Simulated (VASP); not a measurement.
# BAsH in VASP: single point with PBE

Aim: the single point of BAsH with PBE.

Everything below comes from runs of VASP 6.6.1. Logs are shortened: lines on timing, memory, paths and dates and some standing lists are left out, and cuts for length are marked.

### 1 The cell of the first run

The cell holds a wire or tube with vacuum around it, 12 atoms: a = 16.700 Å, b = 9.300 Å, c = 5.892 Å, α = 90.00°, β = 90.00°, γ = 90.00°.

### 2 Single point, PBE

INCAR

```
SYSTEM = BAsH
ALGO = Normal
EDIFF = 1E-6
ENCUT = 520
GGA = PE
ISIF = 2
ISMEAR = 0
LASPH = .TRUE.
LCHARG = .FALSE.
LREAL = .FALSE.
LWAVE = .FALSE.
NBANDS = 30
NELM = 80
PREC = Accurate
SIGMA = 0.05
```

KPOINTS

```
k-points
0
G
  1 1 6
  0 0 0
```

POSCAR

```
BAsH
1.0
   16.7000000000      0.0000000000      0.0000000000
    0.0000000000      9.3000000000      0.0000000000
    0.0000000000      0.0000000000      5.8918737498
B As H
4 4 4
Direct
    0.5499199231      0.5000000000      0.3377223583
    0.6526425285      0.5000000000      0.8351857178
    0.3473574715      0.5000000000      0.3351857178
    0.4500800769      0.5000000000      0.8377223583
    0.6476113729      0.5000000000      0.1586382100
    0.4488961772      0.5000000000      0.1711085183
    0.5511038228      0.5000000000      0.6711085183
    0.3523886271      0.5000000000      0.6586382100
    0.7153517897      0.5000000000      0.7381918079
    0.2846482103      0.5000000000      0.2381918079
    0.7252331999      0.5000000000      0.2873029832
    0.2747668001      0.5000000000      0.7873029832
```

Potentials or basis: VASP PAW PBE potentials, release 64 (B, As, H).

Command:

```bash
> cat potpaw_PBE.64/B/POTCAR potpaw_PBE.64/As/POTCAR potpaw_PBE.64/H/POTCAR > POTCAR
> mpirun -np 1 vasp_std > vasp.out
```

OUTCAR:

```text
SYSTEM = BAsH
   EDIFF = 1E-6
   ENCUT = 520
   GGA = PE
   ISIF = 2
   ISMEAR = 0
   LASPH = .TRUE.
   LREAL = .FALSE.
   NELM = 80
   PREC = Accurate

 ion  position               nearest neighbor table
   1  0.550  0.500  0.338-   5 1.94   6 1.95   7 1.96
   2  0.653  0.500  0.835-   9 1.19   5 1.91   7 1.95
   3  0.347  0.500  0.335-  10 1.19   8 1.91   6 1.95
   4  0.450  0.500  0.838-   8 1.94   7 1.95   6 1.96
   5  0.648  0.500  0.159-  11 1.50   2 1.91   1 1.94
   6  0.449  0.500  0.171-   3 1.95   1 1.95   4 1.96
   7  0.551  0.500  0.671-   2 1.95   4 1.95   1 1.96
   8  0.352  0.500  0.659-  12 1.50   3 1.91   4 1.94
   9  0.715  0.500  0.738-   2 1.19
  10  0.285  0.500  0.238-   3 1.19
  11  0.725  0.500  0.287-   5 1.50
  12  0.275  0.500  0.787-   8 1.50

  LATTYP: Found a simple orthorhombic cell.
 ALAT       =     5.8918737498
 B/A-ratio  =     1.5784452273
 C/A-ratio  =     2.8344123973

  Lattice vectors:

 A1 = (   0.0000000000,   0.0000000000,  -5.8918737498)
 A2 = (   0.0000000000,   9.3000000000,   0.0000000000)
 A3 = (  16.7000000000,   0.0000000000,   0.0000000000)

Analysis of symmetry for initial positions (statically):
=====================================================================
 Subroutine PRICEL returns:
 Original cell was already a primitive cell.

 Routine SETGRP: Setting up the symmetry group for a
 simple orthorhombic supercell.

 Subroutine GETGRP returns: Found  4 space group operations
 (whereof  2 operations were pure point group operations)
 out of a pool of  8 trial point group operations.

The static configuration has the point symmetry C_1h.
 The point group associated with its full space group is C_2v.

Analysis of symmetry for dynamics (positions and initial velocities):
=====================================================================
 Subroutine PRICEL returns:
 Original cell was already a primitive cell.

 Routine SETGRP: Setting up the symmetry group for a
 simple orthorhombic supercell.

 Subroutine GETGRP returns: Found  4 space group operations
 (whereof  2 operations were pure point group operations)
 out of a pool of  8 trial point group operations.

The dynamic configuration has the point symmetry C_1h.
 The point group associated with its full space group is C_2v.

[... 97 lines left out ...]
   EDIFF  = 0.1E-05   stopping-criterion for ELM
   LREAL  =      F    real-space projection
[... 7 lines left out ...]
   TEBEG  =    0.0;   TEEND  =   0.0 temperature during run
   PSTRESS=    0.0 pullay stress
   NELECT =      36.0000    total number of electrons
   NUPDOWN=      -1.0000    fix difference up-down
   EMIN   =  10.00;   EMAX   =-10.00  energy-range for DOS
   EFERMI =   0.00;   METHOD = LEGACY
   ISMEAR =     0;   SIGMA  =   0.05  broadening in eV -4-tet -1-fermi 0-gaus
   EFERMI_NEDOS =   21; number of points for ismear=-14 and -15
   IALGO  =     38    algorithm
   IMIX   =      4    mixing-type and parameters
     AMIX     =   0.40;   BMIX     =  1.00
     AMIX_MAG =   1.60;   BMIX_MAG =  1.00
  volume/ion in A,a.u.               =      76.26       514.60
  Fermi-wavevector in a.u.,A,eV,Ry     =   0.556790  1.052180  4.218011  0.310015
  Thomas-Fermi vector in A             =   1.591108
   LORBIT       =      0    0 simple, 1 ext, 2 COOP (PROOUT), +10 PAW based schemes
   GGA     = PE    functional components
   LHFCALC =     F    Hartree Fock is set to
   AEXX    =    0.0000 exact exchange contribution
   IVDW    =     0    specifies the selected vdW correction
   LEPSILON=     F    determine dielectric tensor
   LRPA    =     F    only Hartree local field effects (RPA)
 non-spin polarized calculation
 Gauss-broadening in eV      SIGMA  =   0.05
  energy-cutoff  :      520.00
  volume of cell :      915.07
 maximum number of plane-waves:     24688
 NGX is ok and might be reduce to   126

 number of electron      35.9999999 magnetization

 Free energy of the ion-electron system (eV)
  ---------------------------------------------------
  ext. energy  EPLUGINS =         0.00000000
  ---------------------------------------------------
  free energy    TOTEN  =       -55.35481352 eV

  energy without entropy =      -55.35481352  energy(sigma->0) =      -55.35481352

 E-fermi :  -3.4526     XC(G=0):  -2.4813

 val. band max:       -3.7317914602   @ k =   0.0000   0.0000   0.0000
 cond. band min:      -2.1134186235   @ k =   0.0000   0.0000   0.0000
 fundamental gap:      1.6183728367
 Fermi energy:        -3.4526021125

 k-point     1 :       0.0000    0.0000    0.0000
  band No.  band energies     occupation
      1     -16.7327      2.00000
      2     -15.7389      2.00000
      3     -14.5856      2.00000
      4     -14.4870      2.00000
      5     -11.3596      2.00000
      6     -11.2041      2.00000
[... 121 lines left out ...]
     29       1.7627      0.00000
     30       1.7627      0.00000

------------------------ aborting loop because EDIFF is reached ----------------------------------------

  FORCE on cell =-STRESS in cart. coord.  units (eV):
  Direction    XX          YY          ZZ          XY          YZ          ZX
  --------------------------------------------------------------------------------------
  -------------------------------------------------------------------------------------
  Total        0.7483673     -0.0059960      0.7934249      0.0000000      0.0000000      0.0000000
  in kB        1.3103053     -0.0104983      1.3891962      0.0000000      0.0000000      0.0000000
  external PRESSURE =       0.8963344 kB  Pullay stress =       0.0000000 kB

 VOLUME and BASIS-vectors are now :
 -----------------------------------------------------------------------------
  energy-cutoff  :      520.00
  volume of cell :      915.07
      direct lattice vectors                 reciprocal lattice vectors
    16.700000000  0.000000000  0.000000000     0.059880240  0.000000000  0.000000000
     0.000000000  9.300000000  0.000000000     0.000000000  0.107526882  0.000000000
     0.000000000  0.000000000  5.891873750     0.000000000  0.000000000  0.169725293

 POSITION                                       TOTAL-FORCE (eV/Angst)
 -----------------------------------------------------------------------------------
      9.18366      4.65000      1.98982        -0.008614      0.000000      0.008708
     10.89913      4.65000      4.92081         0.065604      0.000000     -0.047091
      5.80087      4.65000      1.97487        -0.065604      0.000000     -0.047091
      7.51634      4.65000      4.93575         0.008614      0.000000      0.008708
     10.81511      4.65000      0.93468        -0.029859      0.000000     -0.010929
      7.49657      4.65000      1.00815        -0.003747      0.000000     -0.001273
      9.20343      4.65000      3.95409         0.003747      0.000000     -0.001273
      5.88489      4.65000      3.88061         0.029859      0.000000     -0.010929
     11.94637      4.65000      4.34933         0.003808      0.000000     -0.001657
      4.75363      4.65000      1.40340        -0.003808      0.000000     -0.001657
     12.11139      4.65000      1.69275         0.082614      0.000000      0.052243
      4.58861      4.65000      4.63869        -0.082614      0.000000      0.052243
 -----------------------------------------------------------------------------------
    total drift:                                0.000000      0.000000      0.000048

  FREE ENERGIE OF THE ION-ELECTRON SYSTEM (eV)
  ---------------------------------------------------
  free  energy   TOTEN  =       -55.3548135170 eV

  energy  without entropy=      -55.3548135170  energy(sigma->0) =      -55.35481352
```

OSZICAR:

```text
N       E                     dE             d eps       ncg     rms          rms(c)
DAV:   1     0.232275100558E+03    0.23228E+03   -0.98922E+03   240   0.781E+02
DAV:   2    -0.154968314302E+02   -0.24777E+03   -0.23802E+03   376   0.150E+02
DAV:   3    -0.583858073061E+02   -0.42889E+02   -0.42697E+02   304   0.708E+01
[... 14 lines left out ...]
DAV:  18    -0.553547701208E+02   -0.11633E-03   -0.60181E-06   284   0.914E-03    0.168E-03
DAV:  19    -0.553548031022E+02   -0.32981E-04   -0.17440E-06   262   0.464E-03    0.899E-04
DAV:  20    -0.553548114883E+02   -0.83860E-05   -0.45695E-07   224   0.251E-03    0.315E-04
DAV:  21    -0.553548133566E+02   -0.18683E-05   -0.32494E-07   204   0.164E-03    0.249E-04
DAV:  22    -0.553548135170E+02   -0.16036E-06   -0.49272E-08   244   0.924E-04
   1 F= -.55354814E+02 E0= -.55354814E+02  d E =-.135368E-15
```

stdout:

```text
POSCAR found type information on POSCAR B AsH
 POSCAR found :  3 types and      12 ions
 scaLAPACK will be used
 LDA part: xc-table for (Slater+PW92), standard interpolation
 POSCAR, INCAR and KPOINTS ok, starting setup
 FFT: planning ... GRIDC
 FFT: planning ... GRID_SOFT
 FFT: planning ... GRID
 WAVECAR not read
 entering main loop
```

Wall time 3.1 min (1 thread of Intel Xeon Platinum 8488C (Sapphire Rapids), shared host); peak memory 0.81 GiB.

Results:

| Property | Result |
| --- | --- |
| Free energy | -55.3548 eV |
| Largest force | 0.098 eV/Å |
| Band gap on the k mesh | 1.62 eV |

Forces in eV/Å, atoms in the order of the input:
```
B   -0.009  0.000  0.009
B    0.066  0.000 -0.047
B   -0.066  0.000 -0.047
B    0.009  0.000  0.009
As  -0.030  0.000 -0.011
As  -0.004  0.000 -0.001
As   0.004  0.000 -0.001
As   0.030  0.000 -0.011
H    0.004  0.000 -0.002
H   -0.004  0.000 -0.002
H    0.083  0.000  0.052
H   -0.083  0.000  0.052
```
